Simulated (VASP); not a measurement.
# H5CF in VASP: a series of runs

H5CF is run at these levels: PBE+D3(BJ); tasks: single point.

Program: VASP 6.6.1. These are calculated values, not measurements. Logs are shortened: lines on timing, memory, paths and dates and some standing lists are left out, and cuts for length are marked.

**1. The cell of the first run**

The cell holds a disordered packing, 35 atoms: a = 7.857 Å, b = 7.857 Å, c = 7.857 Å, α = 90.00°, β = 90.00°, γ = 90.00°.

**2. Single point, PBE+D3(BJ)**

INCAR reads:

```
ALGO = Normal ; EDIFF = 1E-6
ENCUT = 520 ; GGA = PE
ISIF = 2 ; ISMEAR = -1
IVDW = 12 ; LASPH = T
LCHARG = T ; LELF = T
LREAL = Auto ; LVHAR = T
LWAVE = F ; NBANDS = 63
NELM = 100 ; PREC = Accurate
SIGMA = 0.02
```

KPOINTS reads:

```
k-points
0
Gamma
  1 1 1
```

POSCAR reads:

```
H5CF
1.0
    7.8568280000      0.0000000000      0.0000000000
    0.0000000000      7.8568280000      0.0000000000
    0.0000000000      0.0000000000      7.8568280000
C H F
5 25 5
Direct
    0.3795042987      0.0860652671      0.5951638498
    0.1569844726      0.7018863083      0.2575085009
    0.5159206743      0.9817957069      0.1818163768
    0.9447833146      0.2559684392      0.6980807013
    1.0619170994      0.1739251515      0.1878493458
    0.2836895500      0.0994930779      0.4973253837
    0.4668041607      0.1857619894      0.6035641865
    0.4309881800     -0.0382469872      0.5831360951
    0.3061286310      0.0783013196      0.7142958965
    0.1894148631      0.6126136400      0.3585543683
    0.1971788106      0.8324479039      0.2758110525
    0.0261174102      0.7037191090      0.2173650740
    0.2317474686      0.6552262567      0.1516769872
    0.5036638195      1.1080425841      0.2317092852
    0.6003695130      0.9071854443      0.2598122296
    0.5902127423      1.0119350965      0.0732102065
    0.3867082237      0.9333537657      0.1453512792
    1.0549550022      0.3176218189      0.7705145130
    0.8551160850      0.2251035660      0.7951682282
    0.9870268256      0.1481641192      0.6288033797
    0.8964304679      0.3494158202      0.6123463566
    1.0955820848      0.2662397599      0.0885344569
    1.1813164295      0.1106171600      0.2470462635
    0.9837303298      0.0661335592      0.1304470456
    0.9816938846      0.2305765126      0.2945336209
    0.1413674832      0.6130718402      0.7409351458
    0.5639044154      0.5561277401      0.1927877255
    0.8716112915      0.7519192224      0.7479608819
    0.4011924405      0.5679263947      0.8559306631
    0.6285615518      0.6934477883     -0.1388091988
    0.0748648182      0.6912076986      0.6840419569
    0.6123590844      0.4894850695      0.2776311254
    0.7601922812      0.7918844602      0.7775275213
    0.2955645714      0.5116314116      0.8370171779
    0.5567386737      0.6560917459     -0.0450945343
```

Potentials or basis: VASP PAW PBE potentials, release 64 (C, H, F).

The run is started by

```sh
$ cat potpaw_PBE.64/C/POTCAR potpaw_PBE.64/H/POTCAR potpaw_PBE.64/F/POTCAR > POTCAR
$ mpirun -np 1 vasp_gam > vasp.out
```

OUTCAR:

```text
EDIFF = 1E-6
   ENCUT = 520
   GGA = PE
   ISIF = 2
   ISMEAR = -1
   IVDW = 12
   LASPH = T
   LREAL = Auto
   NELM = 100
   PREC = Accurate
 IVDW          = 12

 ion  position               nearest neighbor table
   1  0.380  0.086  0.595-   7 1.04   8 1.06   6 1.08   9 1.10
   2  0.157  0.702  0.258-  12 1.08  13 1.08  11 1.08  10 1.09
   3  0.516  0.982  0.182-  16 1.06  14 1.07  15 1.08  17 1.12
   4  0.945  0.256  0.698-  20 1.06  19 1.07  21 1.07  18 1.14
   5  0.062  0.174  0.188-  22 1.10  25 1.14  24 1.14  23 1.16
   6  0.284  0.099  0.497-   1 1.08
   7  0.467  0.186  0.604-   1 1.04
   8  0.431  0.962  0.583-   1 1.06
   9  0.306  0.078  0.714-   1 1.10
  10  0.189  0.613  0.359-   2 1.09
  11  0.197  0.832  0.276-   2 1.08
[... 22 lines left out ...]
  34  0.296  0.512  0.837-  29 0.95
  35  0.557  0.656  0.955-  30 0.97

  LATTYP: Found a simple cubic cell.
 ALAT       =     7.8568280000

  Lattice vectors:

 A1 = (   7.8568280000,   0.0000000000,   0.0000000000)
 A2 = (   0.0000000000,   7.8568280000,   0.0000000000)
 A3 = (   0.0000000000,   0.0000000000,   7.8568280000)

Analysis of symmetry for initial positions (statically):
=====================================================================
 Subroutine PRICEL returns:
 Original cell was already a primitive cell.

 Routine SETGRP: Setting up the symmetry group for a
 simple cubic supercell.

 Subroutine GETGRP returns: Found  1 space group operations
 (whereof  1 operations were pure point group operations)
 out of a pool of 48 trial point group operations.

The static configuration has the point symmetry C_1 .

Analysis of symmetry for dynamics (positions and initial velocities):
=====================================================================
 Subroutine PRICEL returns:
 Original cell was already a primitive cell.

 Routine SETGRP: Setting up the symmetry group for a
 simple cubic supercell.

 Subroutine GETGRP returns: Found  1 space group operations
 (whereof  1 operations were pure point group operations)
 out of a pool of 48 trial point group operations.

The dynamic configuration has the point symmetry C_1 .

 Subroutine INISYM returns: Found  1 space group operations
 (whereof  1 operations are pure point group operations),
 and found     1 'primitive' translations

----------------------------------------------------------------------------------------

                                     Primitive cell

  volume of cell :     485.0000

  direct lattice vectors                    reciprocal lattice vectors
     7.856828000  0.000000000  0.000000000     0.127277828  0.000000000  0.000000000
     0.000000000  7.856828000  0.000000000     0.000000000  0.127277828  0.000000000
     0.000000000  0.000000000  7.856828000     0.000000000  0.000000000  0.127277828

  length of vectors
     7.856828000  7.856828000  7.856828000     0.127277828  0.127277828  0.127277828

  position of ions in fractional coordinates (direct lattice)
     0.379504299  0.086065267  0.595163850
     0.156984473  0.701886308  0.257508501
     0.515920674  0.981795707  0.181816377
     0.944783315  0.255968439  0.698080701
     0.061917099  0.173925152  0.187849346
     0.283689550  0.099493078  0.497325384
[... 27 lines left out ...]
     0.295564571  0.511631412  0.837017178
     0.556738674  0.656091746  0.954905466

  ion indices of the primitive-cell ions
   primitive index   ion index
                 1           1
                 2           2
                 3           3
                 4           4
                 5           5
                 6           6
[... 27 lines left out ...]
                34          34
                35          35

----------------------------------------------------------------------------------------

 KPOINTS: k-points

Automatic generation of k-mesh.
 Grid dimensions read from file:
 generate k-points for:    1    1    1

 Generating k-lattice:

  Cartesian coordinates                     Fractional coordinates (reciprocal lattice)
     0.127277828  0.000000000  0.000000000     1.000000000  0.000000000  0.000000000
     0.000000000  0.127277828  0.000000000     0.000000000  1.000000000  0.000000000
     0.000000000  0.000000000  0.127277828     0.000000000  0.000000000  1.000000000

  Length of vectors
     0.127277828  0.127277828  0.127277828

  Shift w.r.t. Gamma in fractional coordinates (k-lattice)
     0.000000000  0.000000000  0.000000000

 Subroutine IBZKPT returns following result:
 ===========================================

 Found      1 irreducible k-points:

 Following reciprocal coordinates:
            Coordinates               Weight
  0.000000  0.000000  0.000000      1.000000
   k-points           NKPTS =      1   k-points in BZ     NKDIM =      1   number of bands    NBANDS=     63
   number of dos      NEDOS =    301   number of ions     NIONS =     35
   total plane-waves  NPLWV = 216000
   dimension x,y,z NGX =    60 NGY =   60 NGZ =   60
   dimension x,y,z NGXF=   120 NGYF=  120 NGZF=  120
   ions per type =               5  25   5
   NGX,Y,Z   is equivalent  to a cutoff of  12.70, 12.70, 12.70 a.u.
   NGXF,Y,Z  is equivalent  to a cutoff of  25.39, 25.39, 25.39 a.u.
 SYSTEM =  unknown system
   PREC   = accura    normal or accurate (medium, high low for compatibility)
   ISTART =      0    job   : 0-new  1-cont  2-samecut
   ICHARG =      2    charge: 1-file 2-atom 10-const
   ISPIN  =      1    spin polarized calculation?
   LNONCOLLINEAR =      F non collinear calculations
   LSORBIT =      F    spin-orbit coupling
   LASPH  =      T    aspherical Exc in radial PAW
   ENCUT  =  520.0 eV  38.22 Ry    6.18 a.u.  14.61 14.61 14.61*2*pi/ulx,y,z
   NELM   =    100;   NELMIN=  2; NELMDL= -5     # of ELM steps
   EDIFF  = 0.1E-05   stopping-criterion for ELM
   LREAL  =      T    real-space projection
   EDIFFG = 0.1E-04   stopping-criterion for IOM
   NSW    =      0    number of steps for IOM
[... 5 lines left out ...]
   TEBEG  =    0.0;   TEEND  =   0.0 temperature during run
   PSTRESS=    0.0 pullay stress
   NELECT =      80.0000    total number of electrons
   NUPDOWN=      -1.0000    fix difference up-down
   EMIN   =  10.00;   EMAX   =-10.00  energy-range for DOS
   EFERMI =   0.00;   METHOD = LEGACY
   ISMEAR =    -1;   SIGMA  =   0.02  broadening in eV -4-tet -1-fermi 0-gaus
   EFERMI_NEDOS =   21; number of points for ismear=-14 and -15
   IALGO  =     38    algorithm
   IMIX   =      4    mixing-type and parameters
     AMIX     =   0.40;   BMIX     =  1.00
     AMIX_MAG =   1.60;   BMIX_MAG =  1.00
  volume/ion in A,a.u.               =      13.86        93.51
  Fermi-wavevector in a.u.,A,eV,Ry     =   0.897823  1.696640 10.967477  0.806087
  Thomas-Fermi vector in A             =   2.020456
   LORBIT       =      0    0 simple, 1 ext, 2 COOP (PROOUT), +10 PAW based schemes
   GGA     = PE    functional components
   LHFCALC =     F    Hartree Fock is set to
   AEXX    =    0.0000 exact exchange contribution
   IVDW    =    12    specifies the selected vdW correction
   LEPSILON=     F    determine dielectric tensor
   LRPA    =     F    only Hartree local field effects (RPA)
 non-spin polarized calculation
  energy-cutoff  :      520.00
  volume of cell :      485.00
 maximum number of plane-waves:      6567
 NGX is ok and might be reduce to    60
   NGX = 29   NGY = 29   NGZ = 29

 number of electron      80.0000003 magnetization

 Free energy of the ion-electron system (eV)
  ---------------------------------------------------
  ext. energy  EPLUGINS =         0.00000000
  ---------------------------------------------------
  free energy    TOTEN  =      -160.34007306 eV

  energy without entropy =     -160.34007306  energy(sigma->0) =     -160.34007306

 E-fermi :  -5.8692     XC(G=0):  -5.5383

 val. band max:       -6.3689348285   @ k =   0.0000   0.0000   0.0000
 cond. band min:       0.1327657073   @ k =   0.0000   0.0000   0.0000
 fundamental gap:      6.5017005358
 Fermi energy:        -5.8692283713

 k-point     1 :       0.0000    0.0000    0.0000
  band No.  band energies     occupation
      1     -29.4254      2.00000
      2     -28.8362      2.00000
      3     -28.7091      2.00000
      4     -28.2719      2.00000
      5     -27.5948      2.00000
      6     -15.1052      2.00000
[... 44 lines left out ...]
     51       4.0966      0.00000
     52       4.4440      0.00000
 [bands above 52 left out]

------------------------ aborting loop because EDIFF is reached ----------------------------------------

 Edisp (eV)   -0.80507

 E8    (eV) :    -0.1635

  FORCE on cell =-STRESS in cart. coord.  units (eV):
  Direction    XX          YY          ZZ          XY          YZ          ZX
  --------------------------------------------------------------------------------------
  -------------------------------------------------------------------------------------
  Total       0.72769     3.93675     3.24700    -0.51374    -1.38442    -2.01356
  in kB       2.40388    13.00489    10.72633    -1.69713    -4.57338    -6.65171
  external pressure =        8.71 kB  Pullay stress =        0.00 kB

 VOLUME and BASIS-vectors are now :
 -----------------------------------------------------------------------------
  energy-cutoff  :      520.00
  volume of cell :      485.00
      direct lattice vectors                 reciprocal lattice vectors
     7.856828000  0.000000000  0.000000000     0.127277828  0.000000000  0.000000000
     0.000000000  7.856828000  0.000000000     0.000000000  0.127277828  0.000000000
     0.000000000  0.000000000  7.856828000     0.000000000  0.000000000  0.127277828

 POSITION                                       TOTAL-FORCE (eV/Angst)
 -----------------------------------------------------------------------------------
      2.98170      0.67620      4.67610        -2.240965     -1.009886      1.010579
      1.23340      5.51460      2.02320         0.708197     -0.185127     -0.485565
      4.05350      7.71380      1.42850        -0.788313      0.339639     -0.489154
      7.42300      2.01110      5.48470         1.656000      1.449719      1.428301
      0.48647      1.36650      1.47590        -0.175618     -1.478910      1.109878
      2.22890      0.78170      3.90740        -0.065521      0.381450     -0.499240
[... 27 lines left out ...]
      2.32220      4.01980      6.57630        -0.673368     -0.415251     -0.318626
      4.37420      5.15480      7.50253        -0.694093     -0.538323     -0.143829
 -----------------------------------------------------------------------------------
    total drift:                                0.001667      0.005500     -0.010648

  FREE ENERGIE OF THE ION-ELECTRON SYSTEM (eV)
  ---------------------------------------------------
  free  energy   TOTEN  =      -161.1451420022 eV

  energy  without entropy=     -161.1451420022  energy(sigma->0) =     -161.14514200
```

It took 49 s on 1 thread of Intel Xeon 8481C, shared host; peak memory 0.45 GiB.

What came out:

* Free energy: -161.1451 eV
* Pressure: 0.9 GPa
* Largest force: 2.658 eV/Å
* Band gap on the k mesh: 6.50 eV
* Dispersion energy per atom: -0.023 eV

Forces on the atoms (eV/Å):
```
C   -2.241 -1.010  1.011
C    0.708 -0.185 -0.486
C   -0.788  0.340 -0.489
C    1.656  1.450  1.428
C   -0.176 -1.479  1.110
H   -0.066  0.381 -0.499
H    1.299  1.253 -0.173
H    0.990 -0.922 -0.341
H    0.063  0.272  0.111
H   -0.404  0.288  0.495
H    0.112  0.130  0.620
H   -0.746 -0.308  0.147
H    0.197 -0.121 -0.695
H   -0.357  0.676  0.959
H   -0.242 -0.652  0.631
H    0.504 -0.186 -1.583
H    1.159 -0.057  0.356
H   -0.736 -0.715 -0.825
H   -0.899 -0.401  0.479
H    0.394 -0.997 -0.452
H   -0.543  0.649 -0.633
H   -0.005 -0.051  0.258
H   -1.334  0.998 -0.753
H    0.622  0.929  0.335
H    0.779 -0.272 -1.017
H    1.446 -1.378  1.119
H   -0.186  0.435 -0.606
H    0.482 -0.232 -0.154
H    0.496  0.330  0.532
H    0.623  0.358  0.285
F   -1.771  1.600 -0.968
F    0.254 -0.411  0.594
F    0.077  0.243 -0.334
F   -0.673 -0.415 -0.319
F   -0.694 -0.538 -0.144
```

Levels at points of the mesh, in eV from the valence-band top:
```tsv
k point	band 37	band 38	band 39	band 40	band 41	band 42	band 43	band 44
(0.00, 0.00, 0.00)	-0.34	-0.31	-0.17	0.00	6.50	8.68	8.72	9.17
```

Caveat: the k points lie up to 0.80 Å⁻¹ apart.

**3. Single point, PBE+D3(BJ)**

INCAR reads:

```
SYSTEM = H5CF
ALGO = Normal
EDIFF = 1E-6
ENCUT = 520
GGA = PE
ISIF = 2
ISMEAR = -1
IVDW = 12
LASPH = .TRUE.
LCHARG = .FALSE.
LREAL = Auto
LWAVE = .FALSE.
NBANDS = 63
NELM = 60
PREC = Accurate
SIGMA = 0.02
```

KPOINTS reads:

```
k-points
0
G
  1 1 1
  0 0 0
```

POSCAR reads:

```
H5CF
1.0
    7.8568280000      0.0000000000      0.0000000000
    0.0000000000      7.8568280000      0.0000000000
    0.0000000000      0.0000000000      7.8568280000
C H F
5 25 5
Direct
    0.3955794883      0.0461127570      0.5808705498
    0.0879744345      0.7295692358      0.1980315720
    0.5715665406      0.9927416000      0.1800726705
    0.9678460570      0.2859296398      0.6962224450
    1.0045784380      0.1846037612      0.2163850348
    0.3724276515      0.1403747161      0.4836430173
    0.5348850707      0.0362614531      0.5983203400
    0.3560597228     -0.0781867695      0.5425599237
    0.3365098485      0.0735793122      0.7127685626
    0.1811799876      0.6358800269      0.2469953523
    0.0916018526      0.8368262612      0.2805457877
   -0.0341995523      0.6731087915      0.1765852581
    0.1276469333      0.7859278579      0.0802868537
    0.6101444502      1.0586206036      0.2988483393
    0.5837215731      0.8608944984      0.2024735682
    0.6615774203      1.0320068099      0.0895908629
    0.4418704342      1.0413108191      0.1521351874
    1.0361178837      0.3138416674      0.8175563981
    0.9152039474      0.1541970882      0.6800708887
    1.0634189777      0.2997011007      0.6025077805
    0.8758241876      0.3873064295      0.6872620859
    1.0932656283      0.2583867179      0.1484568582
    1.0668554791      0.1312616236      0.3357334538
    0.9773791662      0.0772321858      0.1311088903
    0.8846954522      0.2494772700      0.2444625236
    0.1674339823      0.6109590282      0.7787493884
    0.5911418705      0.5377615496      0.1440021342
    0.8987723799      0.7397260065      0.7506464441
    0.4002124012      0.5640444210      0.8656928725
    0.6770162208      0.7010080913     -0.1350926863
    0.0737956845      0.6771562264      0.7020899528
    0.5983839789      0.5029765193      0.2608177244
    0.7833186624      0.7944554724      0.7695472015
    0.2854332563      0.5209481485      0.8508777334
    0.5777395152      0.6421802794     -0.0590823676
```

Potentials or basis: VASP PAW PBE potentials, release 64 (C, H, F).

The run is started by

```sh
$ cat potpaw_PBE.64/C/POTCAR potpaw_PBE.64/H/POTCAR potpaw_PBE.64/F/POTCAR > POTCAR
$ mpirun -np 1 vasp_gam > vasp.out
```

It took 46 s on 1 thread of Intel Xeon 8481C, shared host; peak memory 0.44 GiB.

The run converged. Its results:

| Property | Result |
| --- | --- |
| Free energy | -161.3948 eV |
| Pressure | -0.3 GPa |
| Largest force | 2.502 eV/Å |
| Band gap on the k mesh | 6.55 eV |
| Dispersion energy per atom | -0.023 eV |

Forces in eV/Å, atoms in the order of the input:
```
C    0.532  0.251  2.214
C    1.119 -0.543  0.009
C   -0.877  1.696  1.618
C    0.132 -0.592  1.267
C   -0.324 -1.808  1.176
H   -0.393  0.387 -0.120
H   -0.166  0.158  0.069
H   -0.538 -0.794 -0.451
H    0.504  0.004 -1.603
H   -0.263  0.141 -0.376
H   -0.541  0.589  1.042
H   -0.820 -0.250  0.325
H    0.567 -0.041 -0.977
H   -0.079 -0.213 -0.215
H   -0.315 -1.383  0.107
H    0.906  0.462 -1.438
H    0.376 -0.556 -0.159
H   -0.450 -0.814 -0.192
H    0.094  0.860  0.579
H    0.777  0.354 -1.197
H   -0.657  0.113 -0.443
H    0.948  1.269 -0.529
H   -0.631  0.554 -0.945
H   -0.163 -0.085  0.175
H    0.167  0.198  0.091
H   -1.315  1.011 -1.195
H    0.114 -0.012  0.517
H    0.016  0.164 -0.085
H    0.455  0.436  0.217
H   -1.053 -0.324  0.658
F    0.556 -0.481  1.091
F   -0.052  0.090 -0.568
F    0.501 -0.614  0.138
F    0.124 -0.430  0.179
F    0.749  0.202 -0.979
```

Stress tensor (GPa, compression positive):
```
-0.89  0.69 -0.79
 0.69  0.53 -0.05
-0.79 -0.05 -0.51
```

Levels at points of the mesh, in eV from the valence-band top:
| k point | band 38 | band 39 | band 40 | band 41 | band 42 | band 43 |
| --- | --- | --- | --- | --- | --- | --- |
| (0.00, 0.00, 0.00) | -0.10 | -0.09 | 0.00 | 6.55 | 8.75 | 8.81 |

Caveat: the k points lie up to 0.80 Å⁻¹ apart.
